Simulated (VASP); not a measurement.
Write the native input for VASP 6.6.1 that does the following.

* Task: single point
* Functional: PBEsol
* Potentials or basis: VASP PAW PBE potentials, release 64 (Ti_sv)
* Cutoff: 500 eV
* k mesh: 8 × 8 × 8
* Occupations: gaussian, width 0.1 eV
* Spin: no spin polarisation
* Dipole correction: no
* Further INCAR settings: ALGO = Normal; EDIFF = 1e-06; NBANDS = 12

The structure of Ti lies in POSCAR:

```
Ti
1.0
   -1.6410000000      1.6410000000      1.6410000000
    1.6410000000     -1.6410000000      1.6410000000
    1.6410000000      1.6410000000     -1.6410000000
Ti
1
Direct
    0.0000000000      0.0000000000      0.0000000000
```

This isn't the form of Ti at room conditions, which is hcp.

These files were run (other wordings do the same):

INCAR

```
PREC = Accurate
ENCUT = 500
EDIFF = 1E-6
ISMEAR = 0
SIGMA = 0.1
LREAL = False
LASPH = True
NELM = 120
ALGO = Normal
ISIF = 2
LWAVE = False
LCHARG = False
GGA = PS
NBANDS = 12
GGA_COMPAT = False
```

KPOINTS

```
Automatic mesh
0
Gamma
  8 8 8
```

Potentials or basis: VASP PAW PBE potentials, release 64 (Ti_sv).

Command:

```console
$ cat potpaw_PBE.64/Ti_sv/POTCAR > POTCAR
$ mpirun -np 1 vasp_std > vasp.out
```

Results of the run:

```json
{
  "Pressure": "-7.1 GPa",
  "Band gap on the k mesh": "zero (bands 6 and 7 overlap by 1.57 eV)"
}
```

Caveat: the cell stands under tension; the PAW data sets were made with another functional, which shifts forces and pressure a little.

Run time: 10 s on 1 thread of Intel(R) Xeon(R) Processor (Emerald Rapids), on a shared host, peak memory 0.13 GiB.
